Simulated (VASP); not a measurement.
# B16P15 (a cell with a defect) in VASP: further runs

B16P15 (a cell with a defect) is run at these levels: LDA, PBE; tasks: single point.

All numbers are computed with VASP 6.6.1; they aren't measurements. Logs are shortened: lines on timing, memory, paths and dates and some standing lists are left out, and cuts for length are marked.

## 1. The cell of the first run

The cell holds a defect, 31 atoms: a = 7.878 Å, b = 7.878 Å, c = 7.878 Å, α = 109.47°, β = 109.47°, γ = 109.47°.

## 2. Single point, LDA

Contents of INCAR:

```
PREC = Accurate
ENCUT = 420
EDIFF = 1E-6
ISMEAR = -1
SIGMA = 0.01
LREAL = Auto
LASPH = True
NELM = 120
ALGO = Normal
ISIF = 2
LWAVE = False
LCHARG = False
GGA = CA
NELECT = 122.0
NBANDS = 82
GGA_COMPAT = False
```

Contents of KPOINTS:

```
Automatic mesh
0
Gamma
  1 1 1
  0.25 0.25 0.25
```

Contents of POSCAR:

```
B16P15
1.0
   -4.5480984000      4.5480984000     -4.5480984000
    4.5480984000      4.5480984000      4.5480984000
    4.5480984000     -4.5480984000     -4.5480984000
B P
16 15
Direct
   -0.0043013200     -0.0039697800     -0.0092090000
    0.0126519000      0.2593374600      0.7731874100
    0.0162663800      0.5206164800      0.5106013600
   -0.0037878700      0.7411636900      0.2463867500
    0.2507443000      0.0108786000      0.7492870000
    0.2506612400      0.2157342600      0.4643176100
    0.2507443300      0.4994733100      0.2587647100
    0.2507463700      0.7543199200      0.0036987900
    0.5052682300     -0.0042999600      0.5009152600
    0.5057807800      0.2510714500      0.2458399200
    0.4888425500      0.4974359200      0.0112878300
    0.4852216000      0.7550916700      0.7450826600
    0.7271353100     -0.0232397900      0.2267948300
    0.7507483100      0.2476747800     -0.0016393800
    0.7743755000      0.5003778900      0.7504124700
    0.7507403300      0.7476744500      0.4983559600
    0.0006536600      0.0028930300      0.7430948100
    0.2507716900      0.4215935700      0.6662105000
    0.0014278900      0.4934643100      0.2530791000
   -0.0041514500      0.7482773500     -0.0017041000
    0.2507307700     -0.0116174500      0.4951408700
    0.2507308300      0.2453256000      0.2368485200
    0.2507416900      0.5071370300      0.0189530500
    0.2507402900      0.7718296200      0.7572994600
    0.5056481400      0.0031742500      0.2531930700
    0.5008331600      0.2529836900     -0.0068135100
    0.5000573700      0.7427820700      0.5023964700
    0.7462543100     -0.0070346300     -0.0046185000
    0.7534918000      0.2494918100      0.7479058200
    0.7552316000      0.4974556500      0.4998692300
    0.7479975200      0.7467468200      0.2451599100
```

Potentials or basis: VASP PAW LDA potentials, release 64 (B, P).

Run with:

```console
> cat potpaw_LDA.64/B/POTCAR potpaw_LDA.64/P/POTCAR > POTCAR
> mpirun -np 1 vasp_std > vasp.out
```

OUTCAR:

```text
PREC = Accurate
   ENCUT = 420
   EDIFF = 1E-6
   ISMEAR = -1
   LREAL = Auto
   LASPH = True
   NELM = 120
   ISIF = 2
   GGA = CA
   NELECT = 122.0

 ion  position               nearest neighbor table
   1  0.996  0.996  0.991-  28 1.97  22 1.97  20 1.97  17 1.98
   2  0.013  0.259  0.773-  17 1.92  23 1.92  29 1.96  18 2.46
   3  0.016  0.521  0.511-  19 1.93  24 1.93  30 1.97  18 2.37
   4  0.996  0.741  0.246-  31 1.97  21 1.97  20 1.97  19 1.98
   5  0.251  0.011  0.749-  24 1.91  26 1.93  17 1.93  21 1.95
   6  0.251  0.216  0.464-  18 1.85  22 1.88  21 1.89
   7  0.251  0.499  0.259-  23 1.91  27 1.93  19 1.93  22 1.95
   8  0.251  0.754  0.004-  20 1.98  25 1.98  23 1.99  24 1.99
   9  0.505  0.996  0.501-  29 1.97  21 1.97  25 1.97  27 1.98
  10  0.506  0.251  0.246-  30 1.97  22 1.97  25 1.97  26 1.98
  11  0.489  0.497  0.011-  26 1.92  23 1.92  31 1.96  18 2.46
  12  0.485  0.755  0.745-  27 1.93  24 1.93  28 1.97  18 2.37
  13  0.727  0.977  0.227-  25 1.89  28 1.92  31 1.92
  14  0.751  0.248  0.998-  26 1.97  19 1.97  29 1.99  28 1.99
  15  0.774  0.500  0.750-  20 1.89  30 1.92  29 1.92
  16  0.751  0.748  0.498-  17 1.97  27 1.97  31 1.99  30 1.99
  17  0.001  0.003  0.743-   2 1.92   5 1.93  16 1.97   1 1.98
  18  0.251  0.422  0.666-   6 1.85  12 2.37   3 2.37  11 2.46   2 2.46  24 2.61  23 2.63
  19  0.001  0.493  0.253-   3 1.93   7 1.93  14 1.97   4 1.98
  20  0.996  0.748  0.998-  15 1.89   1 1.97   4 1.97   8 1.98
  21  0.251  0.988  0.495-   6 1.89   5 1.95   4 1.97   9 1.97
  22  0.251  0.245  0.237-   6 1.88   7 1.95   1 1.97  10 1.97
  23  0.251  0.507  0.019-   7 1.91   2 1.92  11 1.92   8 1.99  18 2.63
  24  0.251  0.772  0.757-   5 1.91   3 1.93  12 1.93   8 1.99  18 2.61
  25  0.506  0.003  0.253-  13 1.89  10 1.97   9 1.97   8 1.98
  26  0.501  0.253  0.993-  11 1.92   5 1.93  14 1.97  10 1.98
  27  0.500  0.743  0.502-  12 1.93   7 1.93  16 1.97   9 1.98
  28  0.746  0.993  0.995-  13 1.92   1 1.97  12 1.97  14 1.99
  29  0.753  0.249  0.748-  15 1.92   2 1.96   9 1.97  14 1.99
  30  0.755  0.497  0.500-  15 1.92  10 1.97   3 1.97  16 1.99
  31  0.748  0.747  0.245-  13 1.92  11 1.96   4 1.97  16 1.99

  LATTYP: Found a body centered cubic cell.
 ALAT       =     9.0961968000

  Lattice vectors:

 A1 = (  -4.5480984000,   4.5480984000,  -4.5480984000)
 A2 = (   4.5480984000,   4.5480984000,   4.5480984000)
 A3 = (   4.5480984000,  -4.5480984000,  -4.5480984000)

Analysis of symmetry for initial positions (statically):
=====================================================================
 Subroutine PRICEL returns:
 Original cell was already a primitive cell.

 Routine SETGRP: Setting up the symmetry group for a
 body centered cubic supercell.

 Subroutine GETGRP returns: Found  1 space group operations
 (whereof  1 operations were pure point group operations)
 out of a pool of 48 trial point group operations.

The static configuration has the point symmetry C_1 .

Analysis of symmetry for dynamics (positions and initial velocities):
=====================================================================
 Subroutine PRICEL returns:
 Original cell was already a primitive cell.

 Routine SETGRP: Setting up the symmetry group for a
 body centered cubic supercell.

 Subroutine GETGRP returns: Found  1 space group operations
 (whereof  1 operations were pure point group operations)
 out of a pool of 48 trial point group operations.

The dynamic configuration has the point symmetry C_1 .

 Subroutine INISYM returns: Found  1 space group operations
 (whereof  1 operations are pure point group operations),
 and found     1 'primitive' translations

----------------------------------------------------------------------------------------

                                     Primitive cell

  volume of cell :     376.3133

  direct lattice vectors                    reciprocal lattice vectors
    -4.548098400  4.548098400 -4.548098400     0.000000000  0.109936056 -0.109936056
     4.548098400  4.548098400  4.548098400     0.109936056  0.109936056  0.000000000
     4.548098400 -4.548098400 -4.548098400     0.109936056  0.000000000 -0.109936056

  length of vectors
     7.877537507  7.877537507  7.877537507     0.155473061  0.155473061  0.155473061

  position of ions in fractional coordinates (direct lattice)
     0.995698680  0.996030220  0.990791000
     0.012651900  0.259337460  0.773187410
     0.016266380  0.520616480  0.510601360
     0.996212130  0.741163690  0.246386750
     0.250744300  0.010878600  0.749287000
     0.250661240  0.215734260  0.464317610
[... 23 lines left out ...]
     0.755231600  0.497455650  0.499869230
     0.747997520  0.746746820  0.245159910

  ion indices of the primitive-cell ions
   primitive index   ion index
                 1           1
                 2           2
                 3           3
                 4           4
                 5           5
                 6           6
[... 23 lines left out ...]
                30          30
                31          31

----------------------------------------------------------------------------------------

 KPOINTS: Automatic mesh

Automatic generation of k-mesh.
 Grid dimensions read from file:
 generate k-points for:    1    1    1

 Generating k-lattice:

  Cartesian coordinates                     Fractional coordinates (reciprocal lattice)
     0.000000000  0.109936056 -0.109936056     1.000000000  0.000000000  0.000000000
     0.109936056  0.109936056  0.000000000     0.000000000  1.000000000  0.000000000
     0.109936056  0.000000000 -0.109936056     0.000000000  0.000000000  1.000000000

  Length of vectors
     0.155473061  0.155473061  0.155473061

  Shift w.r.t. Gamma in fractional coordinates (k-lattice)
     0.250000000  0.250000000  0.250000000

 Subroutine IBZKPT returns following result:
 ===========================================

 Found      1 irreducible k-points:

 Following reciprocal coordinates:
            Coordinates               Weight
  0.250000  0.250000  0.250000      2.000000
   k-points           NKPTS =      1   k-points in BZ     NKDIM =      1   number of bands    NBANDS=     82
   number of dos      NEDOS =    301   number of ions     NIONS =     31
   total plane-waves  NPLWV = 157464
   dimension x,y,z NGX =    54 NGY =   54 NGZ =   54
   dimension x,y,z NGXF=   108 NGYF=  108 NGZF=  108
   ions per type =              16  15
   NGX,Y,Z   is equivalent  to a cutoff of  11.40, 11.40, 11.40 a.u.
   NGXF,Y,Z  is equivalent  to a cutoff of  22.79, 22.79, 22.79 a.u.
 SYSTEM =  unknown system
   PREC   = accura    normal or accurate (medium, high low for compatibility)
   ISTART =      0    job   : 0-new  1-cont  2-samecut
   ICHARG =      2    charge: 1-file 2-atom 10-const
   ISPIN  =      1    spin polarized calculation?
   LNONCOLLINEAR =      F non collinear calculations
   LSORBIT =      F    spin-orbit coupling
   LASPH  =      T    aspherical Exc in radial PAW
   ENCUT  =  420.0 eV  30.87 Ry    5.56 a.u.  13.16 13.16 13.16*2*pi/ulx,y,z
   NELM   =    120;   NELMIN=  2; NELMDL= -5     # of ELM steps
   EDIFF  = 0.1E-05   stopping-criterion for ELM
   LREAL  =      T    real-space projection
   EDIFFG = 0.1E-04   stopping-criterion for IOM
   NSW    =      0    number of steps for IOM
[... 5 lines left out ...]
   TEBEG  =    0.0;   TEEND  =   0.0 temperature during run
   PSTRESS=    0.0 pullay stress
   NELECT =     122.0000    total number of electrons
   NUPDOWN=      -1.0000    fix difference up-down
   EMIN   =  10.00;   EMAX   =-10.00  energy-range for DOS
   EFERMI =   0.00;   METHOD = LEGACY
   ISMEAR =    -1;   SIGMA  =   0.01  broadening in eV -4-tet -1-fermi 0-gaus
   EFERMI_NEDOS =   21; number of points for ismear=-14 and -15
   IALGO  =     38    algorithm
   IMIX   =      4    mixing-type and parameters
     AMIX     =   0.40;   BMIX     =  1.00
     AMIX_MAG =   1.60;   BMIX_MAG =  1.00
  volume/ion in A,a.u.               =      12.14        81.92
  Fermi-wavevector in a.u.,A,eV,Ry     =   1.124635  2.125252 17.208701  1.264804
  Thomas-Fermi vector in A             =   2.261308
   LORBIT       =      0    0 simple, 1 ext, 2 COOP (PROOUT), +10 PAW based schemes
   GGA     = CA    functional components
   LHFCALC =     F    Hartree Fock is set to
   AEXX    =    0.0000 exact exchange contribution
   IVDW    =     0    specifies the selected vdW correction
   LEPSILON=     F    determine dielectric tensor
   LRPA    =     F    only Hartree local field effects (RPA)
 non-spin polarized calculation
  energy-cutoff  :      420.00
  volume of cell :      376.31
 maximum number of plane-waves:      7416
 NGX is ok and might be reduce to    54
   NGX = 27   NGY = 27   NGZ = 27

 number of electron     121.9999999 magnetization

 Free energy of the ion-electron system (eV)
  ---------------------------------------------------
  ext. energy  EPLUGINS =         0.00000000
  ---------------------------------------------------
  free energy    TOTEN  =      -219.76920329 eV

  energy without entropy =     -219.76920327  energy(sigma->0) =     -219.76920328

 E-fermi :   7.1036     XC(G=0): -10.8240

 val. band max:        6.9274091773   @ k =   0.2500   0.2500   0.2500
 cond. band min:       7.2797213239   @ k =   0.2500   0.2500   0.2500
 fundamental gap:      0.3523121465
 Fermi energy:         7.1035623469

 k-point     1 :       0.2500    0.2500    0.2500
  band No.  band energies     occupation
      1      -7.6376      2.00000
      2      -7.5621      2.00000
      3      -7.2308      2.00000
      4      -7.1062      2.00000
      5      -5.2314      2.00000
      6      -5.1466      2.00000
[... 65 lines left out ...]
     72       9.5606      0.00000
     73       9.6988      0.00000
 [bands above 73 left out]

------------------------ aborting loop because EDIFF is reached ----------------------------------------

  FORCE on cell =-STRESS in cart. coord.  units (eV):
  Direction    XX          YY          ZZ          XY          YZ          ZX
  --------------------------------------------------------------------------------------
  -------------------------------------------------------------------------------------
  Total      -10.9979796    -26.3499823    -26.3452707     -0.3067845      2.7409014     -0.3174754
  in kB      -46.8245856   -112.1866972   -112.1666370     -1.3061541     11.6695591     -1.3516714
  external PRESSURE =     -90.3926399 kB  Pullay stress =       0.0000000 kB

 VOLUME and BASIS-vectors are now :
 -----------------------------------------------------------------------------
  energy-cutoff  :      420.00
  volume of cell :      376.31
      direct lattice vectors                 reciprocal lattice vectors
    -4.548098400  4.548098400 -4.548098400     0.000000000  0.109936056 -0.109936056
     4.548098400  4.548098400  4.548098400     0.109936056  0.109936056  0.000000000
     4.548098400 -4.548098400 -4.548098400     0.109936056  0.000000000 -0.109936056

 POSITION                                       TOTAL-FORCE (eV/Angst)
 -----------------------------------------------------------------------------------
      4.50772      4.55236     -4.50471        -0.000003      0.003715      0.000131
      4.63848     -2.27950     -2.39458         0.034086     -0.020973     -0.057226
      4.61610      0.11953     -0.02843         0.059957      0.061441      0.057613
     -0.03939      6.78117     -2.28058         0.004505     -0.001521     -0.003191
      2.31690     -2.21794     -4.49876        -0.027493     -0.022018     -0.021687
      1.95291      0.00945     -2.27061        -0.024247      0.004035      0.002391
[... 23 lines left out ...]
      1.10106      3.42389     -3.44584         0.010663      0.018844      0.007691
      1.10932      5.68323     -1.12070         0.011284     -0.023395     -0.007327
 -----------------------------------------------------------------------------------
    total drift:                               -0.000673     -0.003527      0.003089

  FREE ENERGIE OF THE ION-ELECTRON SYSTEM (eV)
  ---------------------------------------------------
  free  energy   TOTEN  =      -219.7692032901 eV

  energy  without entropy=     -219.7692032734  energy(sigma->0) =     -219.76920328
```

Run time: 60 s. Hardware: 1 thread of Intel Xeon 8481C, shared host; peak memory 0.28 GiB.

What came out:

| Property | Result |
| --- | --- |
| Free energy | -219.7692 eV |
| Largest force | 0.115 eV/Å |

Forces on the atoms (eV/Å):
```
B    0.000  0.004  0.000
B    0.034 -0.021 -0.057
B    0.060  0.061  0.058
B    0.005 -0.002 -0.003
B   -0.027 -0.022 -0.022
B   -0.024  0.004  0.002
B   -0.022  0.018  0.018
B   -0.008  0.002  0.002
B    0.004 -0.003 -0.001
B    0.000  0.000  0.003
B    0.033 -0.058 -0.020
B    0.059  0.057  0.061
B   -0.064 -0.069  0.066
B    0.002  0.001  0.005
B   -0.064  0.066 -0.069
B    0.002  0.005  0.001
P    0.021  0.011 -0.041
P   -0.091 -0.004 -0.003
P    0.009  0.035 -0.017
P   -0.023  0.011 -0.011
P    0.013  0.003  0.004
P    0.018 -0.001  0.000
P    0.021 -0.049 -0.051
P   -0.009  0.025  0.025
P   -0.022 -0.012  0.011
P    0.020 -0.042  0.010
P    0.011 -0.018  0.035
P    0.010  0.007  0.018
P    0.013 -0.006 -0.022
P    0.011  0.019  0.008
P    0.011 -0.023 -0.007
```

Levels at points of the mesh, in eV from the Fermi level:
| k point | band 59 | band 60 | band 61 | band 62 | band 63 | band 64 |
| --- | --- | --- | --- | --- | --- | --- |
| (0.25, 0.25, 0.25) | -1.50 | -0.88 | -0.18 | 0.18 | 0.34 | 1.12 |

Caveat: the k points lie up to 0.98 Å⁻¹ apart, too coarse for converged energies, forces and pressures; the cell carries a net charge on a neutralising background, which shifts energy and pressure; the cell is charged against a uniform background, so pressure and absolute levels hang on convention.

## 3. Single point, PBE

Contents of INCAR:

```
ALGO = Normal
EDIFF = 1E-6
ENCUT = 420
GGA = PE
GGA_COMPAT = F
ISIF = 2
ISMEAR = -1
LASPH = T
LCHARG = T
LELF = T
LREAL = Auto
LVHAR = T
LWAVE = F
NBANDS = 82
NELECT = 120.0
NELM = 120
PREC = Accurate
SIGMA = 0.01
```

KPOINTS is that of step 2.

Contents of POSCAR:

```
B16P15
1.0
   -4.5480984000      4.5480984000     -4.5480984000
    4.5480984000      4.5480984000      4.5480984000
    4.5480984000     -4.5480984000     -4.5480984000
B P
16 15
Direct
   -0.0026250531     -0.0035282878     -0.0092414447
    0.0216310184      0.2670587558      0.7743078954
    0.0247688133      0.5214299013      0.5183171719
   -0.0021808015      0.7407086883      0.2469897089
    0.2519969665      0.0141722967      0.7502528969
    0.2519939982      0.2157708373      0.4649920283
    0.2519967466      0.5001799213      0.2629297774
    0.2519935585      0.7550624894      0.0048446621
    0.5061722059     -0.0051154346      0.5011664875
    0.5066153582      0.2510913132      0.2453778265
    0.4823705002      0.4974305305      0.0046864641
    0.4792152254      0.7486435430      0.7455459847
    0.7041298843     -0.0504882436      0.1996626766
    0.7520347405      0.2489703169     -0.0002652757
    0.7998602229      0.4973771016      0.7475278019
    0.7519583349      0.7489342139      0.4997011498
    0.0025217133      0.0052129479      0.7430632987
    0.2520031229      0.4223380479      0.6673173562
    0.0031136090      0.4931215868      0.2556856510
   -0.0007473453      0.7513312597      0.0015776923
    0.2519950976     -0.0109934957      0.4961495556
    0.2519954274      0.2460680050      0.2381339199
    0.2519953174      0.5128700602      0.0258145250
    0.2519926790      0.7775184679      0.7632191951
    0.5047362212      0.0040717017      0.2543187060
    0.5014724396      0.2546874316     -0.0074634489
    0.5008770259      0.7420026357      0.5045715370
    0.7478101177     -0.0074760915     -0.0083925185
    0.7546065846      0.2452817424      0.7471042183
    0.7561794397      0.4967083606      0.4957909442
    0.7493892392      0.7426757741      0.2445009765
```

Potentials or basis: VASP PAW PBE potentials, release 64 (B, P).

Run with:

```console
> cat potpaw_PBE.64/B/POTCAR potpaw_PBE.64/P/POTCAR > POTCAR
> mpirun -np 1 vasp_std > vasp.out
```

Wall time 77 s (1 thread of Intel Xeon 8481C, shared host); peak memory 0.36 GiB.

Results (log left out):

```
Free energy   : -211.7660 eV
Largest force : 0.038 eV/Å
```

Forces on the atoms (eV/Å):
```
B   -0.001  0.003 -0.001
B   -0.008  0.017  0.000
B    0.018  0.007  0.024
B    0.001  0.001 -0.003
B   -0.003 -0.002 -0.001
B   -0.015  0.004  0.004
B   -0.001  0.003  0.003
B    0.006  0.002  0.002
B    0.000 -0.002  0.001
B   -0.001 -0.001  0.002
B   -0.008  0.000  0.017
B    0.019  0.025  0.008
B   -0.006 -0.004  0.001
B    0.000 -0.001  0.004
B   -0.006  0.001 -0.005
B    0.000  0.004  0.000
P    0.012  0.003 -0.002
P    0.006 -0.027 -0.027
P    0.005 -0.007 -0.007
P   -0.005 -0.001  0.002
P    0.003  0.002  0.003
P   -0.001 -0.001  0.000
P   -0.004 -0.008 -0.008
P   -0.028 -0.007 -0.007
P   -0.005  0.002 -0.001
P    0.011 -0.002  0.002
P    0.005 -0.007 -0.007
P   -0.003 -0.007 -0.004
P    0.004  0.005  0.004
P   -0.002 -0.004 -0.006
P    0.005  0.004  0.004
```

Levels at points of the mesh, in eV from the Fermi level:
```
           k point  band 58  band 59  band 60  band 61  band 62  band 63
(0.25, 0.25, 0.25)    -0.77    -0.76    -0.29     0.77     0.98     1.05
```

Caveat: the k points lie up to 0.98 Å⁻¹ apart, too coarse for converged energies, forces and pressures; the cell carries a net charge on a neutralising background, which shifts energy and pressure; the cell is charged against a uniform background, so pressure and absolute levels hang on convention.
